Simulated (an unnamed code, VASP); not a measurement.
Two plane-wave programs on Al2GaN3

```
Al Ga N
1.0
     5.51348   -1.50516    0.00088
     5.51348    1.50516    0.00088
    -1.82036    0.00000    6.88834
Al Ga N
4 2 6
Direct
  0.94447 0.94447 0.38911
  0.88911 0.88911 0.77616
  0.22376 0.22376 0.44441
  0.55380 0.55380 0.11325
  0.27675 0.27675 0.05793
  0.60932 0.60932 0.72184
  0.14711 0.14711 0.18524
  0.48146 0.48146 0.85298
  0.81860 0.81860 0.51485
  0.76452 0.76452 0.90141
  0.09570 0.09570 0.56436
  0.43076 0.43076 0.24327
```

Change from the starting cell: equal strain along all axes, cell held, atoms relaxed: -4.0 %.

Alike in both runs: functional PBEsol; k mesh 8 × 8 × 4; occupations gaussian, width 0.02 eV; no spin polarisation.

The unnamed code relaxed the structure, and its values are those at the end. VASP's run is a single point on that final structure, the one shown.

|  | VASP | unnamed code |
| --- | --- | --- |
| version | VASP 6.6.1 | unnamed code |
| potentials or method | VASP PAW PBE potentials, release 64 (Al, Ga_d, N) | scalar-relativistic, plane waves, PAW |
| plane-wave cutoff (eV) | 520 | 420 |
| valence electrons in the cell | 68 | 68 |

The unnamed code gave:

* gap on the k mesh at the Fermi level (eV): 4.19
* least direct gap on the mesh (eV): 4.19
* pressure (GPa): 30.9
* rms of the force components (eV/Å): 0.002

What did VASP give for the same quantities?

gap on the k mesh at the Fermi level (eV): 4.22; least direct gap on the mesh (eV): 4.22; pressure (GPa): 31.0; rms of the force components (eV/Å): 0.013.

VASP's potentials were made for PBE, not for PBEsol. Both programs put the cell under a high pressure, so it lies far from rest at this level. The unnamed code's warnings: stress scf threshold loose.

Time and hardware:

- unnamed code: 100 s of wall time on 2 threads of an AMD EPYC 7R43 (Zen 3), started by `dft run input.yaml --threads 2 --pin off --max-ram 5120MiB --backend cpu --events-out ev --progress --plain --runs-dir out`.

Each run was timed once on a host shared with other jobs, which can slow it. The unnamed code's time covers its whole relaxation, of 3 steps. The unnamed code was a development build.
